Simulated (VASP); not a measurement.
## ZnO: relaxation of the atoms with PBEsol

The system is ZnO.

```xyz
4
Lattice="3.2095 0.0000 0.0000 -1.6047 2.7795 0.0000 0.0000 0.0000 5.2924" Properties=species:S:1:pos:R:3 pbc="T T T"
Zn    0.0000    1.8530    0.0203
Zn    1.6047    0.9265    2.6665
O     0.0000    1.8530    2.0014
O     1.6047    0.9265    4.6476
```

This cell differs from its parent crystal: strained cell.

```json
{
  "Program": "VASP 6.6.1",
  "Task": "relaxation of the atoms",
  "Functional": "PBEsol",
  "Potentials or basis": "VASP PAW PBE potentials, release 64 (Zn, O)",
  "Cutoff": "520 eV",
  "k mesh": "9 × 9 × 4",
  "Occupations": "gaussian, width 0.02 eV",
  "Spin": "no spin polarisation",
  "Dipole correction": "no",
  "Further INCAR settings": "ALGO = Normal; EDIFF = 1e-07; IBRION = 2; EDIFFG = -0.002; NSW = 60"
}
```

The energy gained by relaxing is 0.0 meV/atom, the ionic steps are 3 and the pressure after relaxing is 0.6 GPa. The band gap on the k mesh is 0.66 eV.

Stress tensor (GPa, compression positive):
```
 1.42  0.00  0.00
 0.00  1.42  0.00
 0.00  0.00 -0.93
```

Step by step:
```csv
step,energy change (eV),largest force (eV/Å),pressure (GPa)
1,0.0000,0.0309,0.67
2,-0.0001,0.0107,0.64
3,-0.0001,0.0005,0.64
```

Final structure:
```
CELL_PARAMETERS angstrom
3.20950 0.00000 0.00000
-1.60475 2.77951 0.00000
0.00000 0.00000 5.29242
ATOMIC_POSITIONS crystal
Zn 0.33333 0.66667 0.00427
Zn 0.66667 0.33333 0.50427
O 0.33333 0.66667 0.37773
O 0.66667 0.33333 0.87773
```

Levels at points of the mesh, in eV from the valence-band top:
| k point | band 16 | band 17 | band 18 | band 19 | band 20 | band 21 |
| --- | --- | --- | --- | --- | --- | --- |
| (0.00, 0.00, 0.00) | -0.11 | 0.00 | 0.00 | 0.66 | 5.23 | 7.91 |
| (0.00, 0.00, 0.50) | -0.40 | -0.40 | -0.40 | 3.34 | 3.34 | 9.83 |

Wall time 110 s on 1 thread of Intel Xeon 8259CL (shared host), peak memory 0.18 GiB.

Caveat: the cell differs from its parent crystal (strained cell); semilocal functionals underestimate gaps, and a narrow one can read as zero; the PAW data sets were made with another functional, which shifts forces and pressure a little.
